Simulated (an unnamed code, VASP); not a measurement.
TaC: VASP beside the unnamed code

INCAR

```
  ALGO = Normal
  EDIFF = 1E-6
  ENCUT = 600
  GGA = PE
  GGA_COMPAT = False
  ISIF = 2
  ISMEAR = 0
  LASPH = True
  LCHARG = False
  LREAL = False
  LWAVE = False
  NBANDS = 14
  NELM = 120
  PREC = Accurate
  SIGMA = 0.02
```

Contents of KPOINTS:

```
k-points
0
Gamma
  10 10 10
```

File POSCAR:

```
TaC
1.0
    0.0000000000      2.2230000000      2.2230000000
    2.2230000000      0.0000000000      2.2230000000
    2.2230000000      2.2230000000      0.0000000000
Ta C
1 1
Direct
    0.0000000000      0.0000000000      0.0000000000
    0.5000000000      0.5000000000      0.5000000000
```

Contents of input.yaml:

```yaml
crystal:
  lattice:
    - [0.0, 2.223, 2.223]
    - [2.223, 0.0, 2.223]
    - [2.223, 2.223, 0.0]
  atoms:
    - { symbol: Ta, position: [0.0, 0.0, 0.0] }
    - { symbol: C, position: [0.5, 0.5, 0.5] }
kpoints:
  mp_grid: { grid: [10, 10, 10] }
scf:
  occupations: { method: gaussian, width: 0.02 }
hamiltonian:
  xc: pbe
  pseudopotentials: { kind: all_electron, lapw: { basis_error: 0.001 } }
output:
  forces: true
  stress: true
  eigenvalues: true
```

Alike in both runs: task single point; functional PBE; k mesh 10 × 10 × 10; occupations gaussian, width 0.02 eV; no spin polarisation.

|  | VASP | unnamed code |
| --- | --- | --- |
| version | VASP 6.6.1 | unnamed code |
| potentials or method | VASP PAW PBE potentials, release 64 (Ta_pv, C), cutoff 600 eV | all-electron LAPW, scalar-relativistic |

The unnamed code gave:

- gap on the k mesh at the Fermi level (eV): none
- pressure (GPa): 6.5

Question: Which values does VASP return?

Answer: gap on the k mesh at the Fermi level (eV): none; pressure (GPa): 7.2.

A gap of «none» marks a metal or a gap that the smearing closes. The unnamed code ran all-electron here, and VASP with PAW potentials.

Spin-orbit coupling is off throughout.

How long it took:

|  | VASP | unnamed code |
| --- | --- | --- |
| wall time | not given | 13 s |
| run on | 1 core | 1 thread |
| processor | Intel Xeon 8259CL | Arm Neoverse V1 |
| launch command | `mpirun -np 1 vasp_std > vasp.out` | `dft run input.yaml --threads 1 --pin off --max-ram 3072MiB --backend cpu --events-out ev --progress --plain --runs-dir out` |

Each run was timed once on a host shared with other jobs, which can slow it. A time includes anything else that the run computed. The unnamed code was a development build.
